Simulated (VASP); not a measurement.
# ZrSe2 in VASP: single point with PBE+D3(BJ)

Aim: the single point of ZrSe2 with PBE+D3(BJ).

All numbers are computed with VASP 6.6.1; they aren't measurements. Logs are shortened: lines on timing, memory, paths and dates and some standing lists are left out, and cuts for length are marked.

**1. The cell of the first run**

The cell holds a slab with vacuum, 3 atoms: a = 3.701 Å, b = 3.701 Å, c = 24.260 Å, α = 90.00°, β = 90.00°, γ = 120.00°.

**2. Single point, PBE+D3(BJ)**

The input, INCAR:

```
SYSTEM = ZrSe2
PREC     = Accurate       ! precision mode
ENCUT    = 400            ! plane-wave cutoff, eV
EDIFF    = 1E-6           ! SCF threshold, eV
ISMEAR   = 0              ! smearing method
SIGMA    = 0.04           ! smearing width, eV
LREAL    = .False.        ! projectors in reciprocal space
LASPH    = .True.         ! aspherical terms in the spheres
NELM     = 120            ! most SCF steps
ALGO     = Normal         ! electronic algorithm
ISIF     = 2              ! what is computed and relaxed
LWAVE    = .False.        ! write WAVECAR
LCHARG   = .False.        ! write CHGCAR
LDIPOL   = .True.       
IDIPOL   = 3            
DIPOL    = 0.5 0.5 0.621
GGA      = PE             ! functional
IVDW     = 12             ! dispersion correction
NBANDS   = 19             ! bands
GGA_COMPAT= .False.      
NELMDL   = -8
```

The input, KPOINTS:

```
Automatic mesh
0
Gamma
  12 12 1
  0 0 0
```

The input, POSCAR:

```
ZrSe2
1.0
    3.7014905926      0.0000000000      0.0000000000
   -1.8507452963      3.2055848851      0.0000000000
    0.0000000000      0.0000000000     24.2600000000
Se Zr
2 1
Direct
    0.3333333333      0.6666666667      0.5545520520
    0.0000000000      0.0000000000      0.6877180556
    0.6666666667      0.3333333333      0.6210632741
```

Potentials or basis: VASP PAW PBE potentials, release 64 (Se, Zr_sv).

Command:

```sh
> cat potpaw_PBE.64/Se/POTCAR potpaw_PBE.64/Zr_sv/POTCAR > POTCAR
> mpirun -np 1 vasp_std > vasp.out
```

OUTCAR:

```text
SYSTEM = ZrSe2
   PREC = Accurate
   ENCUT = 400
   EDIFF = 1E-6
   ISMEAR = 0
   LREAL = .False.
   LASPH = .True.
   NELM = 120
   ISIF = 2
   GGA = PE
   IVDW = 12
   NELMDL = -8
 IVDW          = 12

 ion  position               nearest neighbor table
   1  0.333  0.667  0.555-   3 2.68   3 2.68   3 2.68
   2  0.000  0.000  0.688-   3 2.68   3 2.68   3 2.68
   3  0.667  0.333  0.621-   1 2.68   1 2.68   1 2.68   2 2.68   2 2.68   2 2.68

  LATTYP: Found a hexagonal cell.
 ALAT       =     3.7014905926
 C/A-ratio  =     6.5541163467

  Lattice vectors:

 A1 = (   3.7014905926,   0.0000000000,   0.0000000000)
 A2 = (  -1.8507452963,   3.2055848851,   0.0000000000)
 A3 = (   0.0000000000,   0.0000000000,  24.2600000000)

Analysis of symmetry for initial positions (statically):
=====================================================================
 Subroutine PRICEL returns:
 Original cell was already a primitive cell.

 Routine SETGRP: Setting up the symmetry group for a
 hexagonal supercell.

 Subroutine GETGRP returns: Found  6 space group operations
 (whereof  6 operations were pure point group operations)
 out of a pool of 24 trial point group operations.

The static configuration has the point symmetry C_3v.

Analysis of symmetry for dynamics (positions and initial velocities):
=====================================================================
 Subroutine PRICEL returns:
 Original cell was already a primitive cell.

 Routine SETGRP: Setting up the symmetry group for a
 hexagonal supercell.

 Subroutine GETGRP returns: Found  6 space group operations
 (whereof  6 operations were pure point group operations)
 out of a pool of 24 trial point group operations.

The dynamic configuration has the point symmetry C_3v.

 Subroutine INISYM returns: Found  6 space group operations
 (whereof  6 operations are pure point group operations),
 and found     1 'primitive' translations

----------------------------------------------------------------------------------------

                                     Primitive cell

  volume of cell :     287.8556

  direct lattice vectors                    reciprocal lattice vectors
     3.701490593  0.000000000  0.000000000     0.270161432  0.155977776  0.000000000
    -1.850745296  3.205584885  0.000000000     0.000000000  0.311955551  0.000000000
     0.000000000  0.000000000 24.260000000     0.000000000  0.000000000  0.041220115

  length of vectors
     3.701490593  3.701490593 24.260000000     0.311955551  0.311955551  0.041220115

  position of ions in fractional coordinates (direct lattice)
     0.333333333  0.666666667  0.554552052
     0.000000000  0.000000000  0.687718056
     0.666666667  0.333333333  0.621063274

  ion indices of the primitive-cell ions
   primitive index   ion index
                 1           1
                 2           2
                 3           3

----------------------------------------------------------------------------------------

 KPOINTS: Automatic mesh

Automatic generation of k-mesh.
 Grid dimensions read from file:
 generate k-points for:   12   12    1

 Generating k-lattice:

  Cartesian coordinates                     Fractional coordinates (reciprocal lattice)
     0.022513453  0.012998148  0.000000000     0.083333333  0.000000000  0.000000000
     0.000000000  0.025996296  0.000000000     0.000000000  0.083333333  0.000000000
     0.000000000  0.000000000  0.041220115     0.000000000  0.000000000  1.000000000

  Length of vectors
     0.025996296  0.025996296  0.041220115

  Shift w.r.t. Gamma in fractional coordinates (k-lattice)
     0.000000000  0.000000000  0.000000000

 Subroutine IBZKPT returns following result:
 ===========================================

 Found     19 irreducible k-points:

 Following reciprocal coordinates:
            Coordinates               Weight
  0.000000  0.000000  0.000000      1.000000
  0.083333  0.000000  0.000000      6.000000
  0.166667  0.000000  0.000000      6.000000
  0.250000  0.000000  0.000000      6.000000
  0.333333  0.000000  0.000000      6.000000
  0.416667  0.000000  0.000000      6.000000
[... 11 lines left out ...]
  0.333333  0.250000  0.000000     12.000000
  0.333333  0.333333  0.000000      2.000000
   k-points           NKPTS =     19   k-points in BZ     NKDIM =     19   number of bands    NBANDS=     19
   number of dos      NEDOS =    301   number of ions     NIONS =      3
   total plane-waves  NPLWV =  92160
   dimension x,y,z NGX =    24 NGY =   24 NGZ =  160
   dimension x,y,z NGXF=    48 NGYF=   48 NGZF=  320
   ions per type =               2   1
   NGX,Y,Z   is equivalent  to a cutoff of  10.78, 10.78, 10.96 a.u.
   NGXF,Y,Z  is equivalent  to a cutoff of  21.56, 21.56, 21.93 a.u.
 SYSTEM =  ZrSe2
   PREC   = accura    normal or accurate (medium, high low for compatibility)
   ISTART =      0    job   : 0-new  1-cont  2-samecut
   ICHARG =      2    charge: 1-file 2-atom 10-const
   ISPIN  =      1    spin polarized calculation?
   LNONCOLLINEAR =      F non collinear calculations
   LSORBIT =      F    spin-orbit coupling
   LASPH  =      T    aspherical Exc in radial PAW
   ENCUT  =  400.0 eV  29.40 Ry    5.42 a.u.   6.04  6.04 39.56*2*pi/ulx,y,z
   NELM   =    120;   NELMIN=  2; NELMDL= -8     # of ELM steps
   EDIFF  = 0.1E-05   stopping-criterion for ELM
   LREAL  =      F    real-space projection
   EDIFFG = 0.1E-04   stopping-criterion for IOM
   NSW    =      0    number of steps for IOM
   IBRION =     -1    ionic relax: 0-MD 1-quasi-New 2-CG
   NFREE  =      0    steps in history (QN), initial steepest desc. (CG)
   ISIF   =      2    stress and relaxation
   ISYM   =      2    0-nonsym 1-usesym 2-fastsym
   POTIM  = 0.5000    time-step for ionic-motion
   TEBEG  =    0.0;   TEEND  =   0.0 temperature during run
   PSTRESS=    0.0 pullay stress
   NELECT =      24.0000    total number of electrons
   NUPDOWN=      -1.0000    fix difference up-down
   EMIN   =  10.00;   EMAX   =-10.00  energy-range for DOS
   EFERMI =   0.00;   METHOD = LEGACY
   ISMEAR =     0;   SIGMA  =   0.04  broadening in eV -4-tet -1-fermi 0-gaus
   EFERMI_NEDOS =   21; number of points for ismear=-14 and -15
   IALGO  =     38    algorithm
   IMIX   =      4    mixing-type and parameters
     AMIX     =   0.40;   BMIX     =  1.00
     AMIX_MAG =   1.60;   BMIX_MAG =  1.00
  volume/ion in A,a.u.               =      95.95       647.52
  Fermi-wavevector in a.u.,A,eV,Ry     =   0.715188  1.351510  6.959300  0.511494
  Thomas-Fermi vector in A             =   1.803284
   LORBIT       =      0    0 simple, 1 ext, 2 COOP (PROOUT), +10 PAW based schemes
   GGA     = PE    functional components
   LHFCALC =     F    Hartree Fock is set to
   AEXX    =    0.0000 exact exchange contribution
   IVDW    =    12    specifies the selected vdW correction
   LEPSILON=     F    determine dielectric tensor
   LRPA    =     F    only Hartree local field effects (RPA)
 non-spin polarized calculation
 Gauss-broadening in eV      SIGMA  =   0.04
  energy-cutoff  :      400.00
  volume of cell :      287.86
 maximum number of plane-waves:      5304
   NGX = 13   NGY = 13   NGZ = 79

 dipolmoment           0.000000      0.000000     -0.000001 electrons x Angstroem

 number of electron      23.9999995 magnetization

 dipolmoment           0.000000      0.000000      0.000548 electrons x Angstroem

 Free energy of the ion-electron system (eV)
  ---------------------------------------------------
  ext. energy  EPLUGINS =         0.00000000
  ---------------------------------------------------
  free energy    TOTEN  =       -19.54930396 eV

  energy without entropy =      -19.54930203  energy(sigma->0) =      -19.54930300

 E-fermi :  -2.6763     XC(G=0):  -2.9226

 val. band max:       -2.7725662515   @ k =   0.0000   0.0000   0.0000
 cond. band min:      -2.5768628029   @ k =   0.5000   0.0000   0.0000
 fundamental gap:      0.1957034486
 Fermi energy:        -2.6762593157

 k-point     1 :       0.0000    0.0000    0.0000
  band No.  band energies     occupation
      1     -52.2248      2.00000
      2     -30.2877      2.00000
      3     -30.1583      2.00000
      4     -30.1583      2.00000
      5     -15.9859      2.00000
      6     -15.1008      2.00000
[... 11 lines left out ...]
     18       1.6627      0.00000
     19       2.2666      0.00000

 k-point     2 :       0.0833    0.0000    0.0000
  band No.  band energies     occupation
      1     -52.2237      2.00000
      2     -30.2839      2.00000
      3     -30.1741      2.00000
      4     -30.1617      2.00000
      5     -15.9190      2.00000
      6     -15.0944      2.00000
[... 11 lines left out ...]
     18       1.9251      0.00000
     19       2.4007      0.00000

 k-point     3 :       0.1667    0.0000    0.0000
  band No.  band energies     occupation
      1     -52.2206      2.00000
      2     -30.2738      2.00000
      3     -30.2169      2.00000
      4     -30.1709      2.00000
      5     -15.7319      2.00000
      6     -15.0752      2.00000
[... 11 lines left out ...]
     18       2.4523      0.00000
     19       2.7556      0.00000

 k-point     4 :       0.2500    0.0000    0.0000
  band No.  band energies     occupation
      1     -52.2164      2.00000
      2     -30.2763      2.00000
      3     -30.2581      2.00000
      4     -30.1835      2.00000
      5     -15.4697      2.00000
      6     -15.0394      2.00000
[... 297 lines left out ...]
     18       4.2585      0.00000
     19       4.3062      0.00000

 k-point    18 :       0.3333    0.2500    0.0000
  band No.  band energies     occupation
      1     -52.2065      2.00000
      2     -30.3454      2.00000
      3     -30.2781      2.00000
      4     -30.2261      2.00000
      5     -14.9163      2.00000
      6     -14.7980      2.00000
[... 11 lines left out ...]
     18       4.2858      0.00000
     19       4.4169      0.00000

 k-point    19 :       0.3333    0.3333    0.0000
  band No.  band energies     occupation
      1     -52.2059      2.00000
      2     -30.3166      2.00000
      3     -30.3163      2.00000
      4     -30.2244      2.00000
      5     -14.8389      2.00000
      6     -14.8283      2.00000
[... 11 lines left out ...]
     18       4.3607      0.00000
     19       5.0913      0.00000

------------------------ aborting loop because EDIFF is reached ----------------------------------------

 vacuum level on the upper side and lower side of the slab       (xc-potential included)        -0.072        -0.074

 Edisp (eV)   -0.84029

 E8    (eV) :    -0.4029

  FORCE on cell =-STRESS in cart. coord.  units (eV):
  Direction    XX          YY          ZZ          XY          YZ          ZX
  --------------------------------------------------------------------------------------
  -------------------------------------------------------------------------------------
  Total       0.95103     0.95103     0.08649     0.00000     0.00000     0.00000
  in kB       5.29336     5.29336     0.48139     0.00000     0.00000     0.00000
  external pressure =        3.69 kB  Pullay stress =        0.00 kB

 VOLUME and BASIS-vectors are now :
 -----------------------------------------------------------------------------
  energy-cutoff  :      400.00
  volume of cell :      287.86
      direct lattice vectors                 reciprocal lattice vectors
     3.701490593  0.000000000  0.000000000     0.270161432  0.155977776  0.000000000
    -1.850745296  3.205584885  0.000000000     0.000000000  0.311955551  0.000000000
     0.000000000  0.000000000 24.260000000     0.000000000  0.000000000  0.041220115

 POSITION                                       TOTAL-FORCE (eV/Angst)
 -----------------------------------------------------------------------------------
     -0.00000      2.13706     13.45343        -0.000000      0.000000     -0.054349
      0.00000      0.00000     16.68404         0.000000      0.000000      0.028268
      1.85075      1.06853     15.06700        -0.000000      0.000000      0.026081
 -----------------------------------------------------------------------------------
    total drift:                               -0.000000      0.000000      0.000167

  FREE ENERGIE OF THE ION-ELECTRON SYSTEM (eV)
  ---------------------------------------------------
  free  energy   TOTEN  =       -20.3895954653 eV

  energy  without entropy=      -20.3895935347  energy(sigma->0) =      -20.38959450

 vacuum level on the upper side and lower side of the slab         2.504         2.497
```

It took 96 s on 1 thread of Intel Xeon 8481C, shared host; peak memory 0.33 GiB.

Results:

| Item | Value |
| --- | --- |
| Free energy | -20.3896 eV |
| Largest force | 0.054 eV/Å |
| Band gap on the k mesh | 0.20 eV (least direct gap 1.06 eV) |
| Dispersion energy per atom | -0.280 eV |

Forces on the atoms (eV/Å):
```
Se   0.000  0.000 -0.054
Se   0.000  0.000  0.028
Zr   0.000  0.000  0.026
```

Caveat: semilocal functionals underestimate gaps, and a narrow one can read as zero.
